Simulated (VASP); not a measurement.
# F (Fd-3m) in VASP: further runs

Runs on F. Level: LDA. Tasks: relaxation of cell and atoms.

Everything below comes from runs of VASP 6.6.1. Logs are shortened: lines on timing, memory, paths and dates and some standing lists are left out, and cuts for length are marked.

**1. The cell of the first run**

It takes space group Fd-3m (No. 227, cubic). Conventional cell: a = 4.187 Å, b = 4.187 Å, c = 4.187 Å, α = 90.00°, β = 90.00°, γ = 90.00°. F (site symmetry -43m) has 4 F at 1.81 Å within 2.4 Å.

**2. Relaxation of cell and atoms, LDA, target pressure 43 GPa, at which the enthalpy is minimised**

INCAR

```
SYSTEM = F
ALGO = Normal ; EDIFF = 1E-7
EDIFFG = -0.005 ; ENCUT = 600
GGA_COMPAT = .FALSE. ; IBRION = 2
ISIF = 3 ; ISMEAR = -1
LASPH = .TRUE. ; LCHARG = .FALSE.
LREAL = .FALSE. ; LWAVE = .FALSE.
NELM = 120 ; NELMIN = 4
NSW = 32 ; PREC = Accurate
PSTRESS = 430.0 ; SIGMA = 0.05
```

KPOINTS

```
k-points
0
G
  14 14 14
  0 0 0
```

POSCAR

```
F
1.0
    0.0000000000      2.0933648567      2.0933648567
    2.0933648567      0.0000000000      2.0933648567
    2.0933648567      2.0933648567      0.0000000000
F
2
Direct
   -0.1250000000     -0.1250000000     -0.1250000000
    0.1250000000      0.1250000000      0.1250000000
```

Potentials or basis: VASP PAW LDA potentials, release 64 (F).

Command:

```sh
$ cat potpaw_LDA.64/F/POTCAR > POTCAR
$ mpirun -np 1 vasp_std > vasp.out
```

OUTCAR:

```text
SYSTEM = F
   EDIFF = 1E-7
   EDIFFG = -0.005
   ENCUT = 600
   IBRION = 2
   ISIF = 3
   ISMEAR = -1
   LASPH = .TRUE.
   LREAL = .FALSE.
   NELM = 120
   NELMIN = 4
   NSW = 32
   PREC = Accurate
   PSTRESS = 430.0

 ion  position               nearest neighbor table
   1  0.875  0.875  0.875-   2 1.81   2 1.81   2 1.81   2 1.81
   2  0.125  0.125  0.125-   1 1.81   1 1.81   1 1.81   1 1.81

  LATTYP: Found a face centered cubic cell.
 ALAT       =     4.1867297134

  Lattice vectors:

 A1 = (   0.0000000000,   2.0933648567,   2.0933648567)
 A2 = (   2.0933648567,   0.0000000000,   2.0933648567)
 A3 = (   2.0933648567,   2.0933648567,   0.0000000000)

Analysis of symmetry for initial positions (statically):
=====================================================================
 Subroutine PRICEL returns:
 Original cell was already a primitive cell.

 Routine SETGRP: Setting up the symmetry group for a
 face centered cubic supercell.

 Subroutine GETGRP returns: Found 48 space group operations
 (whereof 12 operations were pure point group operations)
 out of a pool of 48 trial point group operations.

The static configuration has the point symmetry D_3d.
 The point group associated with its full space group is O_h .

Analysis of symmetry for dynamics (positions and initial velocities):
=====================================================================
 Subroutine PRICEL returns:
 Original cell was already a primitive cell.

 Routine SETGRP: Setting up the symmetry group for a
 face centered cubic supercell.

 Subroutine GETGRP returns: Found 48 space group operations
 (whereof 12 operations were pure point group operations)
 out of a pool of 48 trial point group operations.

The dynamic configuration has the point symmetry D_3d.
 The point group associated with its full space group is O_h .

 Subroutine INISYM returns: Found 48 space group operations
 (whereof 12 operations are pure point group operations),
 and found     1 'primitive' translations

----------------------------------------------------------------------------------------

                                     Primitive cell

  volume of cell :      18.3470

  direct lattice vectors                    reciprocal lattice vectors
     0.000000000  2.093364857  2.093364857    -0.238849906  0.238849906  0.238849906
     2.093364857  0.000000000  2.093364857     0.238849906 -0.238849906  0.238849906
     2.093364857  2.093364857  0.000000000     0.238849906  0.238849906 -0.238849906

  length of vectors
     2.960464971  2.960464971  2.960464971     0.413700173  0.413700173  0.413700173

  position of ions in fractional coordinates (direct lattice)
     0.875000000  0.875000000  0.875000000
     0.125000000  0.125000000  0.125000000

  ion indices of the primitive-cell ions
   primitive index   ion index
                 1           1
                 2           2

----------------------------------------------------------------------------------------

 KPOINTS: k-points

Automatic generation of k-mesh.
 Grid dimensions read from file:
 generate k-points for:   14   14   14

 Generating k-lattice:

  Cartesian coordinates                     Fractional coordinates (reciprocal lattice)
    -0.017060708  0.017060708  0.017060708     0.071428571  0.000000000  0.000000000
     0.017060708 -0.017060708  0.017060708     0.000000000  0.071428571  0.000000000
     0.017060708  0.017060708 -0.017060708     0.000000000  0.000000000  0.071428571

  Length of vectors
     0.029550012  0.029550012  0.029550012

  Shift w.r.t. Gamma in fractional coordinates (k-lattice)
     0.000000000  0.000000000  0.000000000

 Subroutine IBZKPT returns following result:
 ===========================================

 Found    104 irreducible k-points:

 Following reciprocal coordinates:
            Coordinates               Weight
  0.000000  0.000000  0.000000      1.000000
  0.071429  0.000000  0.000000      8.000000
  0.142857  0.000000  0.000000      8.000000
  0.214286  0.000000  0.000000      8.000000
  0.285714  0.000000  0.000000      8.000000
  0.357143  0.000000  0.000000      8.000000
[... 16 lines left out ...]
  0.214286  0.142857  0.000000     24.000000
  0.285714  0.142857  0.000000     24.000000
 [... further k-points ...]
   k-points           NKPTS =    104   k-points in BZ     NKDIM =    104   number of bands    NBANDS=     11
   number of dos      NEDOS =    301   number of ions     NIONS =      2
   total plane-waves  NPLWV =  13824
   dimension x,y,z NGX =    24 NGY =   24 NGZ =   24
   dimension x,y,z NGXF=    48 NGYF=   48 NGZF=   48
   ions per type =               2
   NGX,Y,Z   is equivalent  to a cutoff of  13.48, 13.48, 13.48 a.u.
   NGXF,Y,Z  is equivalent  to a cutoff of  26.95, 26.95, 26.95 a.u.
 SYSTEM =  F
   PREC   = accura    normal or accurate (medium, high low for compatibility)
   ISTART =      0    job   : 0-new  1-cont  2-samecut
   ICHARG =      2    charge: 1-file 2-atom 10-const
   ISPIN  =      1    spin polarized calculation?
   LNONCOLLINEAR =      F non collinear calculations
   LSORBIT =      F    spin-orbit coupling
   LASPH  =      T    aspherical Exc in radial PAW
   ENCUT  =  600.0 eV  44.10 Ry    6.64 a.u.   5.91  5.91  5.91*2*pi/ulx,y,z
   NELM   =    120;   NELMIN=  4; NELMDL= -5     # of ELM steps
   EDIFF  = 0.1E-06   stopping-criterion for ELM
   LREAL  =      F    real-space projection
   EDIFFG = -.5E-02   stopping-criterion for IOM
   NSW    =     32    number of steps for IOM
   IBRION =      2    ionic relax: 0-MD 1-quasi-New 2-CG
   NFREE  =      1    steps in history (QN), initial steepest desc. (CG)
   ISIF   =      3    stress and relaxation
   ISYM   =      2    0-nonsym 1-usesym 2-fastsym
   POTIM  = 0.5000    time-step for ionic-motion
   TEBEG  =    0.0;   TEEND  =   0.0 temperature during run
   PSTRESS=  430.0 pullay stress
   NELECT =      14.0000    total number of electrons
   NUPDOWN=      -1.0000    fix difference up-down
   EMIN   =  10.00;   EMAX   =-10.00  energy-range for DOS
   EFERMI =   0.00;   METHOD = LEGACY
   ISMEAR =    -1;   SIGMA  =   0.05  broadening in eV -4-tet -1-fermi 0-gaus
   EFERMI_NEDOS =   21; number of points for ismear=-14 and -15
   IALGO  =     38    algorithm
   IMIX   =      4    mixing-type and parameters
     AMIX     =   0.40;   BMIX     =  1.00
     AMIX_MAG =   1.60;   BMIX_MAG =  1.00
  volume/ion in A,a.u.               =       9.17        61.91
  Fermi-wavevector in a.u.,A,eV,Ry     =   1.495992  2.827015 30.449727  2.237992
  Thomas-Fermi vector in A             =   2.608066
   LORBIT       =      0    0 simple, 1 ext, 2 COOP (PROOUT), +10 PAW based schemes
   GGA     = CA    functional components
   LHFCALC =     F    Hartree Fock is set to
   AEXX    =    0.0000 exact exchange contribution
   IVDW    =     0    specifies the selected vdW correction
   LEPSILON=     F    determine dielectric tensor
   LRPA    =     F    only Hartree local field effects (RPA)
 conjugate gradient relaxation of ions
 non-spin polarized calculation
  energy-cutoff  :      600.00
  volume of cell :       18.35
 maximum number of plane-waves:       624
   NGX = 11   NGY = 11   NGZ = 11

--------------------------------------- Ionic step        1  -------------------------------------------

 number of electron      14.0000018 magnetization

 Free energy of the ion-electron system (eV)
  ---------------------------------------------------
  ext. energy  EPLUGINS =         0.00000000
  ---------------------------------------------------
  free energy    TOTEN  =        -2.04718178 eV

  energy without entropy =       -2.02069447  energy(sigma->0) =       -2.03393813

------------------------ aborting loop because EDIFF is reached ----------------------------------------

  FORCE on cell =-STRESS in cart. coord.  units (eV):
  Direction    XX          YY          ZZ          XY          YZ          ZX
  --------------------------------------------------------------------------------------
  -------------------------------------------------------------------------------------
  Total        4.8881433      4.8881433      4.8881433      0.0000000     -0.0000000      0.0000000
  in kB      426.8642001    426.8642001    426.8642001      0.0000000     -0.0000000      0.0000000
  external PRESSURE =      -3.1357999 kB  Pullay stress =     430.0000000 kB

 VOLUME and BASIS-vectors are now :
 -----------------------------------------------------------------------------
  energy-cutoff  :      600.00
  volume of cell :       18.35
      direct lattice vectors                 reciprocal lattice vectors
     0.000000000  2.093364857  2.093364857    -0.238849906  0.238849906  0.238849906
     2.093364857  0.000000000  2.093364857     0.238849906 -0.238849906  0.238849906
     2.093364857  2.093364857  0.000000000     0.238849906  0.238849906 -0.238849906
[... 46 lines left out ...]
  FREE ENERGIE OF THE ION-ELECTRON SYSTEM (eV)
  ---------------------------------------------------
  free  energy   TOTEN  =        -2.0343990691 eV

  energy  without entropy=       -2.0080087578  energy(sigma->0) =       -2.02120391

  enthalpy is  TOTEN    =         2.8768690793 eV   P V=        4.9112681484

--------------------------------------- Ionic step        3  -------------------------------------------

 number of electron      14.0000017 magnetization

 Free energy of the ion-electron system (eV)
  ---------------------------------------------------
  ext. energy  EPLUGINS =         0.00000000
  ---------------------------------------------------
  free energy    TOTEN  =        -2.04072531 eV

  energy without entropy =       -2.01428723  energy(sigma->0) =       -2.02750627

 E-fermi :  -0.7321     XC(G=0): -11.2062

 val. band max:       -0.7404039626   @ k =   0.4286   0.2857   0.1429
 cond. band min:      -0.7047758618   @ k =  -0.4286   0.2857   0.0714
 fundamental gap:      0.0356281008
 Fermi energy:        -0.7321064735

 k-point     1 :       0.0000    0.0000    0.0000
  band No.  band energies     occupation
      1     -26.1175      2.00000
      2     -19.0313      2.00000
      3      -5.4142      2.00000
      4      -5.4142      2.00000
      5      -5.4142      2.00000
      6      -2.3014      2.00000
      7      -2.3014      2.00000
      8      -2.3014      2.00000
      9       9.1701      0.00000
     10      25.7622      0.00000
     11      25.7622      0.00000

 k-point     2 :       0.0714    0.0000    0.0000
  band No.  band energies     occupation
      1     -26.0604      2.00000
      2     -19.1188      2.00000
      3      -5.4785      2.00000
      4      -5.4734      2.00000
      5      -5.4734      2.00000
      6      -2.2650      2.00000
      7      -2.2361      2.00000
      8      -2.2361      2.00000
      9       9.3551      0.00000
     10      24.7675      0.00000
     11      24.9201      0.00000
[... 295 lines left out ...]
 k-point    24 :       0.2857    0.1429    0.0000
  band No.  band energies     occupation
      1     -25.3243      2.00000
      2     -20.1666      2.00000
      3      -6.5743      2.00000
      4      -6.3344      2.00000
      5      -5.1059      2.00000
      6      -2.6335      2.00000
      7      -1.3167      1.99998
      8      -1.2408      1.99992
      9      11.2905      0.00000
     10      18.6156      0.00000
     11      23.6588      0.00000

 [... further k-points ...]

------------------------ aborting loop because EDIFF is reached ----------------------------------------

  FORCE on cell =-STRESS in cart. coord.  units (eV):
  Direction    XX          YY          ZZ          XY          YZ          ZX
  --------------------------------------------------------------------------------------
  -------------------------------------------------------------------------------------
  Total        4.9173221      4.9173221      4.9173221      0.0000000      0.0000000      0.0000000
  in kB      429.9781418    429.9781418    429.9781418      0.0000000      0.0000000      0.0000000
  external PRESSURE =      -0.0218582 kB  Pullay stress =     430.0000000 kB

 VOLUME and BASIS-vectors are now :
 -----------------------------------------------------------------------------
  energy-cutoff  :      600.00
  volume of cell :       18.32
      direct lattice vectors                 reciprocal lattice vectors
     0.000000000  2.092446139  2.092446139    -0.238954777  0.238954777  0.238954777
     2.092446139 -0.000000000  2.092446139     0.238954777 -0.238954777  0.238954777
     2.092446139  2.092446139  0.000000000     0.238954777  0.238954777 -0.238954777

 POSITION                                       TOTAL-FORCE (eV/Angst)
 -----------------------------------------------------------------------------------
      3.66178      3.66178      3.66178        -0.000000     -0.000000     -0.000000
      0.52311      0.52311      0.52311         0.000000      0.000000      0.000000
 -----------------------------------------------------------------------------------
    total drift:                                0.000000      0.000000      0.000000

  FREE ENERGIE OF THE ION-ELECTRON SYSTEM (eV)
  ---------------------------------------------------
  free  energy   TOTEN  =        -2.0407253090 eV

  energy  without entropy=       -2.0142872332  energy(sigma->0) =       -2.02750627

  enthalpy is  TOTEN    =         2.8768467462 eV   P V=        4.9175720552

 reached required accuracy - stopping structural energy minimisation
```

Run time: 19 s. Hardware: 1 thread of Intel Xeon 8481C, shared host; peak memory 0.13 GiB.

What came out:

* Free energy: -2.0407 eV
* Relaxed volume: 9.16 Å³/atom
* Relaxed cell: a = 2.959 Å, b = 2.959 Å, c = 2.959 Å, α = 60.00°, β = 60.00°, γ = 60.00°
* Space group after relaxing (to 0.1 Å): Fd-3m (No. 227)
* Energy change on relaxing (the run minimises the enthalpy): +3.2 meV/atom
* Ionic steps: 3
* Pressure after relaxing: 43.0 GPa
* Band gap on the k mesh: zero (bands 7 and 8 overlap by 2.13 eV)

The path:
```csv
step,energy change (eV),largest force (eV/Å),pressure (GPa),volume (Å³)
1,0.0000,0.0000,42.69,18.35
2,0.0128,0.0000,43.31,18.30
3,0.0065,0.0000,43.00,18.32
```

Final structure:
```yaml
crystal:
  lattice:
    - [0.00000, 2.09245, 2.09245]
    - [2.09245, 0.00000, 2.09245]
    - [2.09245, 2.09245, 0.00000]
  atoms:
    - { symbol: F, position: [0.87500, 0.87500, 0.87500] }
    - { symbol: F, position: [0.12500, 0.12500, 0.12500] }
```

Caveat: the cell is relaxed towards a set pressure, so the run minimises the enthalpy, not the energy.

**3. Relaxation of cell and atoms, LDA, target pressure 43 GPa, at which the enthalpy is minimised**

This run uses another cell than the first one, of 7.66 Å³/atom.

INCAR

```
SYSTEM = F
  PREC = Accurate
  ENCUT = 600
  EDIFF = 1E-7
  ISMEAR = -1
  SIGMA = 0.05
  LREAL = .FALSE.
  LASPH = .TRUE.
  NELM = 120
  ALGO = Normal
  ISIF = 3
  LWAVE = .FALSE.
  LCHARG = .FALSE.
  IBRION = 2
  NSW = 60
  EDIFFG = -0.005
  PSTRESS = 430.0
  GGA_COMPAT = .FALSE.
  NELMIN = 4
```

KPOINTS

```
regular mesh
0
G
  14 14 14
  0 0 0
```

POSCAR

```
F
1.0
    0.0000000000      1.9715901355      1.9715901355
    1.9715901355      0.0000000000      1.9715901355
    1.9715901355      1.9715901355      0.0000000000
F
2
Direct
   -0.1250000000     -0.1250000000     -0.1250000000
    0.1250000000      0.1250000000      0.1250000000
```

Potentials or basis: VASP PAW LDA potentials, release 64 (F).

Command:

```sh
$ cat potpaw_LDA.64/F/POTCAR > POTCAR
$ mpirun -np 1 vasp_std > vasp.out
```

It took 68 s on 1 thread of Intel Xeon 8481C, shared host; peak memory 0.14 GiB.

The run converged. Its results:

```
Free energy                                                : -2.0321 eV
Relaxed volume                                             : 9.17 Å³/atom
Relaxed cell                                               : a = 2.960 Å, b = 2.960 Å, c = 2.960 Å, α = 60.00°, β = 60.00°, γ = 60.00°
Space group after relaxing (to 0.1 Å)                      : Fd-3m (No. 227)
Energy change on relaxing (the run minimises the enthalpy) : -647.7 meV/atom
Ionic steps                                                : 19
Pressure after relaxing                                    : 43.0 GPa
Band gap on the k mesh                                     : zero (bands 7 and 8 overlap by 2.13 eV)
```

The path:
```
step  energy change (eV)  largest force (eV/Å)  pressure (GPa)  volume (Å³)
   1              0.0000                0.0000          102.55        15.33
   2             -1.8694                0.0000            5.58        22.56
   3             -1.3311                0.0000           41.22        18.47
   4             -1.3008                0.0000           42.74        18.36
   5             -1.2835                0.0000           43.59        18.29
   6             -1.2837                0.0000           43.58        18.29
   7             -1.2845                0.0000           43.54        18.30
   8             -1.2845                0.0000           43.54        18.30
   9             -1.2845                0.0000           43.54        18.30
  10             -1.2846                0.0000           43.54        18.30
  11             -1.2846                0.0000           43.53        18.30
  12             -1.2847                0.0000           43.53        18.30
  13             -1.2850                0.0000           43.51        18.30
  14             -1.2855                0.0000           43.49        18.30
  15             -1.2865                0.0000           43.44        18.30
  16             -1.2885                0.0000           43.34        18.31
  17             -1.2926                0.0000           43.14        18.33
  18             -1.3006                0.0000           42.74        18.36
  19             -1.2954                0.0000           43.00        18.34
```

Final structure:
```yaml
crystal:
  lattice:
    - [0.00000, 2.09299, 2.09299]
    - [2.09299, 0.00000, 2.09299]
    - [2.09299, 2.09299, 0.00000]
  atoms:
    - { symbol: F, position: [0.87500, 0.87500, 0.87500] }
    - { symbol: F, position: [0.12500, 0.12500, 0.12500] }
```

Levels at points of the mesh, in eV from the Fermi level:
```tsv
k point	band 3	band 4	band 5	band 6	band 7	band 8	band 9	band 10	band 11
(0.00, 0.00, 0.00)	-4.68	-4.68	-4.68	-1.57	-1.57	-1.57	9.90	26.49	26.49
(0.50, 0.00, 0.00)	-6.18	-5.58	-5.58	-0.58	-0.58	-0.13	14.16	17.19	22.61
(0.50, 0.50, 0.00)	-6.62	-6.62	-3.29	-3.29	0.56	0.56	14.61	14.61	25.45
```

Caveat: the cell is relaxed towards a set pressure, so the run minimises the enthalpy, not the energy; the volume moved by over 15 % at a fixed basis, so the end points are rough.

The gap in the log of VASP goes by the Fermi energy; the results here count the filled bands.